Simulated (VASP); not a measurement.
# WS2 (P6_3/mmc) in VASP: further runs

WS2 is run at these levels: r2SCAN; tasks: single point.

Program: VASP 6.6.1. These are calculated values, not measurements. Logs are shortened: lines on timing, memory, paths and dates and some standing lists are left out, and cuts for length are marked.

### Step 1. The cell of the first run

Symmetry: P6_3/mmc, No. 194, hexagonal system. Conventional cell: a = 3.182 Å, b = 3.182 Å, c = 13.067 Å, α = 90.00°, β = 90.00°, γ = 120.00°. Within 3.2 Å of W (site symmetry -6m2) lie 6 S at 2.41 Å and 6 W at 3.18 Å. Within 3.2 Å of S (site symmetry 3m) lie 3 W at 2.41 Å and 7 S at 3.12 to 3.18 Å.

### Step 2. Single point, r2SCAN

The input, POSCAR:

```
WS2
1.0
    3.1816189153      0.0000000000      0.0000000000
   -1.5908094576      2.7553628058      0.0000000000
    0.0000000000      0.0000000000     13.0673801601
W S
2 4
Direct
    0.3333333333      0.6666666667      0.2500000000
    0.6666666667      0.3333333333      0.7500000000
    0.3333333333      0.6666666667      0.6306574699
    0.6666666667      0.3333333333      0.1306574699
    0.3333333333      0.6666666667      0.8693425301
    0.6666666667      0.3333333333      0.3693425301
```

The input, INCAR.step1:

```
SYSTEM = WS2
  ALGO = Normal
  EDIFF = 1E-4
  ENCUT = 520
  GGA = PE
  ISMEAR = 0
  LASPH = .True.
  LCHARG = .False.
  LREAL = .False.
  LWAVE = .True.
  NBANDS = 35
  NELM = 60
  PREC = Accurate
  SIGMA = 0.02
```

The input, INCAR.step2:

```
SYSTEM = WS2
  ALGO = Normal
  EDIFF = 1E-6
  ENCUT = 520
  ISIF = 2
  ISMEAR = 0
  ISTART = 1
  LASPH = .True.
  LCHARG = .True.
  LELF = .True.
  LMIXTAU = .True.
  LREAL = .False.
  LVHAR = .True.
  LWAVE = .False.
  METAGGA = R2SCAN
  NBANDS = 35
  NELM = 60
  PREC = Accurate
  SIGMA = 0.02
```

The input, KPOINTS:

```
k-points
0
Gamma
  12 12 2
  0 0 0
```

Potentials or basis: VASP PAW PBE potentials, release 64 (W_sv, S).

Launch:

```bash
$ cat potpaw_PBE.64/W_sv/POTCAR potpaw_PBE.64/S/POTCAR > POTCAR
$ cp INCAR.step1 INCAR
$ mpirun -np 1 vasp_std > vasp.out
$ cp INCAR.step2 INCAR
$ mpirun -np 1 vasp_std > vasp.out
```

OUTCAR:

```text
SYSTEM = WS2
   EDIFF = 1E-6
   ENCUT = 520
   ISIF = 2
   ISMEAR = 0
   ISTART = 1
   LASPH = .True.
   LREAL = .False.
   METAGGA = R2SCAN
   NELM = 60
   PREC = Accurate

 ion  position               nearest neighbor table
   1  0.333  0.667  0.250-   4 2.41   6 2.41   4 2.41   6 2.41   4 2.41   6 2.41
   2  0.667  0.333  0.750-   3 2.41   5 2.41   3 2.41   5 2.41   3 2.41   5 2.41
   3  0.333  0.667  0.631-   2 2.41   2 2.41   2 2.41
   4  0.667  0.333  0.131-   1 2.41   1 2.41   1 2.41
   5  0.333  0.667  0.869-   2 2.41   2 2.41   2 2.41
   6  0.667  0.333  0.369-   1 2.41   1 2.41   1 2.41

  LATTYP: Found a hexagonal cell.
 ALAT       =     3.1816189153
 C/A-ratio  =     4.1071481243

  Lattice vectors:

 A1 = (   3.1816189153,   0.0000000000,   0.0000000000)
 A2 = (  -1.5908094576,   2.7553628058,   0.0000000000)
 A3 = (   0.0000000000,   0.0000000000,  13.0673801601)

Analysis of symmetry for initial positions (statically):
=====================================================================
 Subroutine PRICEL returns:
 Original cell was already a primitive cell.

 Routine SETGRP: Setting up the symmetry group for a
 hexagonal supercell.

 Subroutine GETGRP returns: Found 24 space group operations
 (whereof 12 operations were pure point group operations)
 out of a pool of 24 trial point group operations.

The static configuration has the point symmetry D_3d.
 The point group associated with its full space group is D_6h.

Analysis of symmetry for dynamics (positions and initial velocities):
=====================================================================
 Subroutine PRICEL returns:
 Original cell was already a primitive cell.

 Routine SETGRP: Setting up the symmetry group for a
 hexagonal supercell.

 Subroutine GETGRP returns: Found 24 space group operations
 (whereof 12 operations were pure point group operations)
 out of a pool of 24 trial point group operations.

The dynamic configuration has the point symmetry D_3d.
 The point group associated with its full space group is D_6h.

 Subroutine INISYM returns: Found 24 space group operations
 (whereof 12 operations are pure point group operations),
 and found     1 'primitive' translations

----------------------------------------------------------------------------------------

[... 101 lines left out ...]
   LREAL  =      F    real-space projection
   EDIFFG = 0.1E-04   stopping-criterion for IOM
   NSW    =      0    number of steps for IOM
   IBRION =     -1    ionic relax: 0-MD 1-quasi-New 2-CG
   NFREE  =      0    steps in history (QN), initial steepest desc. (CG)
   ISIF   =      2    stress and relaxation
   ISYM   =      2    0-nonsym 1-usesym 2-fastsym
   POTIM  = 0.5000    time-step for ionic-motion
   TEBEG  =    0.0;   TEEND  =   0.0 temperature during run
   PSTRESS=    0.0 pullay stress
   NELECT =      52.0000    total number of electrons
   NUPDOWN=      -1.0000    fix difference up-down
   EMIN   =  10.00;   EMAX   =-10.00  energy-range for DOS
   EFERMI =   0.00;   METHOD = LEGACY
   ISMEAR =     0;   SIGMA  =   0.02  broadening in eV -4-tet -1-fermi 0-gaus
   EFERMI_NEDOS =   21; number of points for ismear=-14 and -15
   IALGO  =     38    algorithm
   IMIX   =      4    mixing-type and parameters
     AMIX     =   0.40;   BMIX     =  1.00
     AMIX_MAG =   1.60;   BMIX_MAG =  1.00
  volume/ion in A,a.u.               =      19.09       128.84
  Fermi-wavevector in a.u.,A,eV,Ry     =   1.258165  2.377586 21.537725  1.582978
  Thomas-Fermi vector in A             =   2.391788
   LORBIT       =      0    0 simple, 1 ext, 2 COOP (PROOUT), +10 PAW based schemes
   METAGGA = R2SCAN    functional components
   LHFCALC =     F    Hartree Fock is set to
   AEXX    =    0.0000 exact exchange contribution
   IVDW    =     0    specifies the selected vdW correction
   LEPSILON=     F    determine dielectric tensor
   LRPA    =     F    only Hartree local field effects (RPA)
 non-spin polarized calculation
 Gauss-broadening in eV      SIGMA  =   0.02
  energy-cutoff  :      520.00
  volume of cell :      114.56
 maximum number of plane-waves:      3117
 NGX is ok and might be reduce to    24

 number of electron      52.0000000 magnetization

 Free energy of the ion-electron system (eV)
  ---------------------------------------------------
  ext. energy  EPLUGINS =         0.00000000
  ---------------------------------------------------
  free energy    TOTEN  =      -140.16634203 eV

  energy without entropy =     -140.16634203  energy(sigma->0) =     -140.16634203

 E-fermi :   6.4438     XC(G=0): -11.1306

 val. band max:        6.3042162569   @ k =   0.0000   0.0000   0.0000
 cond. band min:       7.6844428227   @ k =   0.1667   0.1667   0.0000
 fundamental gap:      1.3802265658
 Fermi energy:         6.4438077381

 k-point     1 :       0.0000    0.0000    0.0000
  band No.  band energies     occupation
      1     -70.1818      2.00000
      2     -70.1818      2.00000
      3     -33.7697      2.00000
      4     -33.7697      2.00000
      5     -33.6157      2.00000
      6     -33.6157      2.00000
[... 901 lines left out ...]
     34      10.5093      0.00000
     35      12.9040      0.00000

 [... further k-points ...]

------------------------ aborting loop because EDIFF is reached ----------------------------------------

  FORCE on cell =-STRESS in cart. coord.  units (eV):
  Direction    XX          YY          ZZ          XY          YZ          ZX
  --------------------------------------------------------------------------------------
  -------------------------------------------------------------------------------------
  Total        0.1451243      0.1451243      0.0865283      0.0000000      0.0000000      0.0000000
  in kB        2.0297161      2.0297161      1.2101886      0.0000000      0.0000000      0.0000000
  external PRESSURE =       1.7565403 kB  Pullay stress =       0.0000000 kB

 VOLUME and BASIS-vectors are now :
 -----------------------------------------------------------------------------
  energy-cutoff  :      520.00
  volume of cell :      114.56
      direct lattice vectors                 reciprocal lattice vectors
     3.181618915  0.000000000  0.000000000     0.314305398  0.181464306  0.000000000
    -1.590809458  2.755362806  0.000000000     0.000000000  0.362928612  0.000000000
     0.000000000  0.000000000 13.067380160     0.000000000  0.000000000  0.076526434

 POSITION                                       TOTAL-FORCE (eV/Angst)
 -----------------------------------------------------------------------------------
     -0.00000      1.83691      3.26685        -0.000000      0.000000      0.000000
      1.59081      0.91845      9.80054         0.000000      0.000000      0.000000
     -0.00000      1.83691      8.24104        -0.000000     -0.000000     -0.021150
      1.59081      0.91845      1.70735        -0.000000     -0.000000     -0.021150
     -0.00000      1.83691     11.36003        -0.000000     -0.000000      0.021150
      1.59081      0.91845      4.82634        -0.000000      0.000000      0.021150
 -----------------------------------------------------------------------------------
    total drift:                               -0.000000      0.000000     -0.000000

  FREE ENERGIE OF THE ION-ELECTRON SYSTEM (eV)
  ---------------------------------------------------
  free  energy   TOTEN  =      -140.1663420336 eV

  energy  without entropy=     -140.1663420336  energy(sigma->0) =     -140.16634203
```

OUTCAR.step1:

```text
SYSTEM = WS2
   EDIFF = 1E-4
   ENCUT = 520
   GGA = PE
   ISMEAR = 0
   LASPH = .True.
   LREAL = .False.
   NELM = 60
[... 1150 lines left out ...]
      1.59081      0.91845      1.70735         0.000000      0.000000     -0.231545
     -0.00000      1.83691     11.36003         0.000000      0.000000      0.231545
      1.59081      0.91845      4.82634         0.000000      0.000000      0.231545
 -----------------------------------------------------------------------------------
    total drift:                               -0.000000      0.000000     -0.000000

  FREE ENERGIE OF THE ION-ELECTRON SYSTEM (eV)
  ---------------------------------------------------
  free  energy   TOTEN  =       -47.3276172907 eV

  energy  without entropy=      -47.3276172907  energy(sigma->0) =      -47.32761729
```

Wall time 3.1 min (1 thread of Intel Xeon 6975P-C (Granite Rapids), shared host); peak memory 0.31 GiB.

What came out:

```
Free energy            : -140.1663 eV
Pressure               : 0.2 GPa
Largest force          : 0.021 eV/Å
Band gap on the k mesh : 1.38 eV (least direct gap 1.88 eV)
```

Forces on the atoms (eV/Å):
```
W    0.000  0.000  0.000
W    0.000  0.000  0.000
S    0.000  0.000 -0.021
S    0.000  0.000 -0.021
S    0.000  0.000  0.021
S    0.000  0.000  0.021
```

Stress tensor (GPa, compression positive):
```
0.20 0.00 0.00
0.00 0.20 0.00
0.00 0.00 0.12
```

Caveat: the PAW data sets were made with another functional, which shifts forces and pressure a little; spin-orbit coupling is left out, which moves the levels of the heavy elements. A k mesh can miss the band edges.

### Step 3. Single point, r2SCAN

POSCAR is that of step 2.

The input, INCAR.step1:

```
ALGO = Normal
EDIFF = 1E-4
ENCUT = 520
GGA = PE
ISMEAR = 0
LASPH = T
LCHARG = F
LREAL = F
LWAVE = T
NBANDS = 35
NELM = 80
PREC = Accurate
SIGMA = 0.02
```

The input, INCAR.step2:

```
ALGO = Normal
EDIFF = 1E-7
ENCUT = 520
ISIF = 2
ISMEAR = 0
ISTART = 1
LASPH = T
LCHARG = F
LMIXTAU = T
LREAL = F
LWAVE = F
METAGGA = R2SCAN
NBANDS = 35
NELM = 80
PREC = Accurate
SIGMA = 0.02
```

The input, KPOINTS:

```
k-points
0
Gamma
  12 12 2
```

Potentials or basis: VASP PAW PBE potentials, release 64 (W_sv, S).

Launch:

```bash
$ cat potpaw_PBE.64/W_sv/POTCAR potpaw_PBE.64/S/POTCAR > POTCAR
$ cp INCAR.step1 INCAR
$ mpirun -np 1 vasp_std > vasp.out
$ cp INCAR.step2 INCAR
$ mpirun -np 1 vasp_std > vasp.out
```

Run time: 3 min. Hardware: 1 thread of Intel Xeon 6975P-C (Granite Rapids), shared host; peak memory 0.31 GiB.

Results (log left out):

| Item | Value |
| --- | --- |
| Free energy | -140.1663 eV |
| Pressure | 0.2 GPa |
| Largest force | 0.021 eV/Å |
| Band gap on the k mesh | 1.38 eV (least direct gap 1.88 eV) |

Forces in eV/Å, atoms in the order of the input:
```
W    0.000  0.000  0.000
W    0.000  0.000  0.000
S    0.000  0.000 -0.021
S    0.000  0.000 -0.021
S    0.000  0.000  0.021
S    0.000  0.000  0.021
```

Stress tensor (GPa, compression positive):
```
0.20 0.00 0.00
0.00 0.20 0.00
0.00 0.00 0.12
```

Levels at points of the mesh, in eV from the valence-band top:
| k point | band 22 | band 23 | band 24 | band 25 | band 26 | band 27 | band 28 | band 29 | band 30 | band 31 |
| --- | --- | --- | --- | --- | --- | --- | --- | --- | --- | --- |
| (0.00, 0.00, 0.00) | -2.29 | -2.29 | -1.89 | -0.91 | 0.00 | 2.55 | 2.55 | 2.56 | 2.56 | 2.67 |
| (0.50, 0.00, 0.00) | -2.76 | -2.00 | -1.91 | -1.56 | -1.47 | 2.47 | 2.50 | 2.86 | 3.02 | 3.62 |
| (0.00, 0.00, 0.50) | -2.30 | -2.30 | -2.30 | -0.31 | -0.31 | 2.55 | 2.55 | 2.55 | 2.55 | 2.71 |
| (0.50, 0.00, 0.50) | -2.81 | -1.95 | -1.95 | -1.51 | -1.51 | 2.48 | 2.48 | 2.95 | 2.95 | 3.86 |

Caveat: the PAW data sets were made with another functional, which shifts forces and pressure a little; spin-orbit coupling is left out, which moves the levels of the heavy elements. A k mesh can miss the band edges.
